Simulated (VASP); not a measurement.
# H5NO (P2_12_12_1) in VASP: settings compared, part 2 of 2

VASP 6.6.1. Earlier steps stand in the parts before.

## Step 3: Electric field gradients, r2SCAN

The input, POSCAR:

```
H5NO
1.0
    5.0854110000      0.0000000000      0.0000000000
    0.0000000000      6.1959920000      0.0000000000
    0.0000000000      0.0000000000      7.8345340000
H N O
20 4 4
Direct
    0.7508360000      0.7157120000      0.3616810000
    0.7425410000      0.6990540000      0.5635720000
    0.4205520000      0.4230320000      0.3742950000
    0.7599960000      0.3038160000      0.5939560000
    0.0961920000      0.4218740000      0.3760640000
    0.7491640000      0.2842880000      0.8616810000
    0.7574590000      0.3009460000      0.0635720000
    0.4038080000      0.5781260000      0.8760640000
    0.7400040000      0.6961840000      0.0939560000
    0.0794480000      0.5769680000      0.8742950000
    0.2425410000      0.8009460000      0.4364280000
    0.2508360000      0.7842880000      0.6383190000
    0.9205520000      0.0769680000      0.6257050000
    0.2599960000      0.1961840000      0.4060440000
    0.5961920000      0.0781260000      0.6239360000
    0.2491640000      0.2157120000      0.1383190000
    0.2574590000      0.1990540000      0.9364280000
    0.5794480000      0.9230320000      0.1257050000
    0.9038080000      0.9218740000      0.1239360000
    0.2400040000      0.8038160000      0.9060440000
    0.7417360000      0.8363700000      0.1637560000
    0.7582640000      0.1636300000      0.6637560000
    0.2417360000      0.6636300000      0.8362440000
    0.2582640000      0.3363700000      0.3362440000
    0.7620990000      0.6100670000      0.4615740000
    0.7379010000      0.3899330000      0.9615740000
    0.2620990000      0.8899330000      0.5384260000
    0.2379010000      0.1100670000      0.0384260000
```

The input, INCAR.step1:

```
SYSTEM = H5NO
  PREC = Accurate
  ENCUT = 520
  ISMEAR = -1
  SIGMA = 0.02
  LREAL = Auto
  LASPH = .True.
  NELM = 80
  NBANDS = 52
  GGA = PE
  ALGO = Normal
  EDIFF = 1E-4
  LWAVE = .True.
  LCHARG = .False.
```

The input, INCAR.step2:

```
SYSTEM = H5NO
  PREC = Accurate
  ENCUT = 520
  EDIFF = 1E-8
  ISMEAR = -1
  SIGMA = 0.02
  LREAL = Auto
  LASPH = .True.
  NELM = 80
  ALGO = Normal
  ISIF = 2
  LWAVE = .False.
  LCHARG = .False.
  METAGGA = R2SCAN
  LMIXTAU = .True.
  LEFG = .True.
  NBANDS = 52
  ISTART = 1
```

The input, KPOINTS:

```
Automatic mesh
0
Gamma
  4 4 3
  0 0 0
```

Potentials or basis: VASP PAW PBE potentials, release 64 (H, N, O).

Launch:

```sh
> cat potpaw_PBE.64/H/POTCAR potpaw_PBE.64/N/POTCAR potpaw_PBE.64/O/POTCAR > POTCAR
> cp INCAR.step1 INCAR
> mpirun -np 1 vasp_std > vasp.out
> cp INCAR.step2 INCAR
> mpirun -np 1 vasp_std > vasp.out
```

OUTCAR:

```text
SYSTEM = H5NO
   PREC = Accurate
   ENCUT = 520
   EDIFF = 1E-8
   ISMEAR = -1
   LREAL = Auto
   LASPH = .True.
   NELM = 80
   ISIF = 2
   METAGGA = R2SCAN
   ISTART = 1

 ion  position               nearest neighbor table
   1  0.751  0.716  0.362-  25 1.02
   2  0.743  0.699  0.564-  25 0.98
   3  0.421  0.423  0.374-  24 1.03
   4  0.760  0.304  0.594-  22 1.03
   5  0.096  0.422  0.376-  24 1.03
   6  0.749  0.284  0.862-  26 1.02
[... 12 lines left out ...]
  19  0.904  0.922  0.124-  21 1.03
  20  0.240  0.804  0.906-  23 1.03
  21  0.742  0.836  0.164-   9 1.03  19 1.03  18 1.03
  22  0.758  0.164  0.664-   4 1.03  15 1.03  13 1.03
[... 1181 lines left out ...]
  27    -136.992     9.922   127.070    18.742    12.422    25.409
  28    -136.992     9.922   127.070    18.742   -12.422   -25.409
---------------------------------------------------------------------

 Electric field gradients after diagonalization (V/A^2)
 (convention: |V_zz| > |V_xx| > |V_yy|)
----------------------------------------------------------------------
 ion       V_xx      V_yy      V_zz     asymmetry (V_yy - V_xx)/ V_zz
----------------------------------------------------------------------
   1     -12.814    -8.807    21.621       0.185
   2     -22.863   -18.581    41.444       0.103
   3     -18.110   -14.260    32.370       0.119
   4     -18.223   -14.952    33.174       0.099
   5     -18.150   -14.281    32.431       0.119
   6     -12.814    -8.807    21.621       0.185
[... 20 lines left out ...]
  27     133.295     6.371  -139.666       0.909
  28     133.295     6.371  -139.666       0.909
----------------------------------------------------------------------

           NMR quadrupolar parameters

 Cq : quadrupolar parameter    Cq=e*Q*V_zz/h
 eta: asymmetry parameters     (V_yy - V_xx)/ V_zz
 Q  : nuclear electric quadrupole moment in mb (millibarn)
----------------------------------------------------------------------
 ion       Cq(MHz)       eta       Q (mb)
----------------------------------------------------------------------
   1       0.052       0.185       1.000
   2       0.100       0.103       1.000
   3       0.078       0.119       1.000
   4       0.080       0.099       1.000
   5       0.078       0.119       1.000
   6       0.052       0.185       1.000
[... 20 lines left out ...]
  27      -0.338       0.909       1.000
  28      -0.338       0.909       1.000
----------------------------------------------------------------------
```

OUTCAR.step1:

```text
SYSTEM = H5NO
   PREC = Accurate
   ENCUT = 520
   ISMEAR = -1
   LREAL = Auto
   LASPH = .True.
   NELM = 80
[... 1145 lines left out ...]
      3.80981      1.76145      6.75087         0.001166      0.027619     -0.058150
[... 20 lines left out ...]
      1.33288      5.51402      4.21832        -0.012747     -0.008771     -0.033092
      1.20982      0.68197      0.30105         0.012747      0.008771     -0.033092
 -----------------------------------------------------------------------------------
    total drift:                               -0.000000     -0.000000     -0.000000

  FREE ENERGIE OF THE ION-ELECTRON SYSTEM (eV)
  ---------------------------------------------------
  free  energy   TOTEN  =      -138.2057022310 eV

  energy  without entropy=     -138.2057022310  energy(sigma->0) =     -138.20570223
```

OSZICAR.step1:

```text
N       E                     dE             d eps       ncg     rms          rms(c)
DAV:   1     0.316667368729E+03    0.31667E+03   -0.29674E+04  1872   0.107E+03
DAV:   2    -0.118478023655E+03   -0.43515E+03   -0.41927E+03  2432   0.255E+02
DAV:   3    -0.153015907407E+03   -0.34538E+02   -0.34337E+02  2384   0.739E+01
DAV:   4    -0.153480621486E+03   -0.46471E+00   -0.46394E+00  2408   0.990E+00
DAV:   5    -0.153487597280E+03   -0.69758E-02   -0.69710E-02  2456   0.112E+00    0.226E+01
DAV:   6    -0.138926197834E+03    0.14561E+02   -0.38492E+01  2272   0.254E+01    0.921E+00
DAV:   7    -0.138467331764E+03    0.45887E+00   -0.23847E+00  2328   0.600E+00    0.622E+00
DAV:   8    -0.138205688703E+03    0.26164E+00   -0.50330E-01  2336   0.329E+00    0.757E-01
DAV:   9    -0.138197521737E+03    0.81670E-02   -0.43791E-02  2400   0.986E-01    0.468E-01
DAV:  10    -0.138203092958E+03   -0.55712E-02   -0.15452E-02  2140   0.453E-01    0.185E-01
DAV:  11    -0.138205724829E+03   -0.26319E-02   -0.20236E-03  2036   0.262E-01    0.778E-02
DAV:  12    -0.138205702231E+03    0.22598E-04   -0.14116E-04  1820   0.680E-02
   1 F= -.13820570E+03 E0= -.13820570E+03  d E =-.185573E-10
```

Run time: 38 min. Hardware: 1 thread of Oxide Virtual Turin-like, shared host; peak memory 0.4 GiB.

Results:

```
Free energy                             : -146.9640 eV
Pressure                                : -2.3 GPa
Largest force                           : 0.561 eV/Å
Band gap on the k mesh                  : 5.00 eV (least direct gap 5.02 eV)
Largest electric field gradient by atom : H +21.6, +41.4, +32.4, +33.2 (each value once); N -66.7; O -139.7 V/Å²
```

Forces in eV/Å, atoms in the order of the input:
```
H    0.019 -0.264  0.242
H    0.032 -0.307 -0.469
H   -0.234 -0.165 -0.110
H   -0.002 -0.261  0.008
H    0.235 -0.154 -0.088
H   -0.019  0.264  0.242
H   -0.032  0.307 -0.469
H   -0.235  0.154 -0.088
H    0.002  0.261  0.008
H    0.234  0.165 -0.110
H    0.032  0.307  0.469
H    0.019  0.264 -0.242
H   -0.234  0.165  0.110
H   -0.002  0.261 -0.008
H    0.235  0.154  0.088
H   -0.019 -0.264 -0.242
H   -0.032 -0.307  0.469
H    0.234 -0.165  0.110
H   -0.235 -0.154  0.088
H    0.002 -0.261 -0.008
N   -0.006  0.000 -0.265
N    0.006  0.000 -0.265
N   -0.006  0.000  0.265
N    0.006  0.000  0.265
O   -0.066  0.468  0.035
O    0.066 -0.468  0.035
O   -0.066 -0.468 -0.035
O    0.066  0.468 -0.035
```

Electric field gradients, principal values (V/Å²):
```csv
atom,least,middle,greatest (by size)
1 H,-8.807,-12.814,21.621
2 H,-18.581,-22.863,41.444
3 H,-14.260,-18.110,32.370
4 H,-14.952,-18.223,33.174
5 H,-14.281,-18.150,32.431
6 H,-8.807,-12.814,21.621
7 H,-18.581,-22.863,41.444
8 H,-14.281,-18.150,32.431
9 H,-14.952,-18.223,33.174
10 H,-14.260,-18.110,32.370
11 H,-18.581,-22.863,41.444
12 H,-8.807,-12.814,21.621
13 H,-14.260,-18.110,32.370
14 H,-14.952,-18.223,33.174
15 H,-14.281,-18.150,32.431
16 H,-8.807,-12.814,21.621
17 H,-18.581,-22.863,41.444
18 H,-14.260,-18.110,32.370
19 H,-14.281,-18.150,32.431
20 H,-14.952,-18.223,33.174
21 N,32.625,34.059,-66.684
22 N,32.625,34.059,-66.684
23 N,32.625,34.059,-66.684
24 N,32.625,34.059,-66.684
25 O,6.371,133.295,-139.666
26 O,6.371,133.295,-139.666
27 O,6.371,133.295,-139.666
28 O,6.371,133.295,-139.666
```

Caveat: without QUAD_EFG the Cq values of the log hold for a quadrupole moment of 1 mb, not for the nuclei; the PAW data sets were made with another functional, which shifts forces and pressure a little. A k mesh can miss the band edges.
